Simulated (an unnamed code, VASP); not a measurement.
## One calculation of Rb4As, two programs

Contents of INCAR:

```
SYSTEM = Rb4As
ALGO = Fast ; EDIFF = 1E-6
EDIFFG = -0.04 ; ENCUT = 600
GGA = PE ; IBRION = 2
ISIF = 3 ; ISMEAR = 0
LASPH = .TRUE. ; LCHARG = .FALSE.
LREAL = .FALSE. ; LWAVE = .FALSE.
NELM = 60 ; NSW = 90
PREC = Accurate ; SIGMA = 0.1
```

KPOINTS

```
k-points
0
G
  4 4 4
  0 0 0
```

File POSCAR:

```
Rb4As
1.0
    5.7576024300      0.0000000000      0.0000000000
    0.0000000000      5.7576024300      0.0000000000
    0.0000000000      0.0000000000      5.7576024300
Rb As
4 1
Direct
    0.5000000000      0.0000000000      0.0000000000
    0.0000000000      0.5000000000      0.0000000000
    0.0000000000      0.0000000000      0.5000000000
    0.5000000000      0.5000000000      0.5000000000
    0.0000000000      0.0000000000      0.0000000000
```

Input for the unnamed code:

```yaml
crystal:
  lattice:
    - [5.75760243, 0.0, 0.0]
    - [0.0, 5.75760243, 0.0]
    - [0.0, 0.0, 5.75760243]
  atoms:
    - { symbol: Rb, position: [0.5, 0.0, 0.0] }
    - { symbol: Rb, position: [0.0, 0.5, 0.0] }
    - { symbol: Rb, position: [0.0, 0.0, 0.5] }
    - { symbol: Rb, position: [0.5, 0.5, 0.5] }
    - { symbol: As, position: [0.0, 0.0, 0.0] }
basis:
  ecutwfc: 420
kpoints:
  mp_grid: { grid: [4, 4, 4] }
hamiltonian:
  xc: pbe
scf:
  occupations: { method: gaussian, width: 0.1 }
  lower_state_search: "off"
output:
  forces: true
  stress: true
  eigenvalues: true
relax:
  adjacent_minimum: "off"
  f_tol: 0.04
  max_steps: 70
  cell: { stress_tol: 0.4 }
```

Change from the starting cell: species swapped into the Co4N type (Pm-3m, No. 221).

Alike in both runs: task relaxation of cell and atoms; functional PBE; k mesh 4 × 4 × 4; occupations gaussian, width 0.1 eV; no spin polarisation.

|  | VASP | unnamed code |
| --- | --- | --- |
| version | VASP 6.6.1 | unnamed code |
| potentials or method | VASP PAW PBE potentials, release 64 (Rb_sv, As), cutoff 600 eV | scalar-relativistic, plane waves, PAW |
| valence electrons in the cell | 41 | 51 |

|  | VASP | unnamed code | unnamed code less VASP |
| --- | --- | --- | --- |
| gap on the k mesh at the Fermi level, each at its own relaxed structure (eV) | none | none | - |
| relaxed volume (Å³/atom) | 68.91 | 65.35 | -3.567 |
| relaxed cell length with the largest relative difference (Å) | 7.011 | 6.888 | -0.1231 |

A gap of «none» marks a metal or a gap that the smearing closes. One of these differences is far larger than is usual between the two programs; its cause wasn't traced. VASP's potentials hold 41 valence electrons a cell and the unnamed code's 51, so a difference there can come from the potentials and not from the codes.

Noted on VASP's run: the volume moved by over 15 %.

Time and hardware:

|  | unnamed code | VASP |
| --- | --- | --- |
| wall time | 25 s | not given |
| run on | 1 thread | 1 core |
| processor | Arm Neoverse V2 | Intel Xeon 6975P-C (Granite Rapids) |
| launch command | `dft run input.yaml --threads 1 --pin off --max-ram 2048MiB --backend cpu --events-out ev --progress --plain --runs-dir out` | `mpirun -np 1 vasp_std > vasp.out` |

Each run was timed once on a host shared with other jobs, which can slow it. The unnamed code's time covers its whole relaxation, of 6 steps. The unnamed code was a development build.
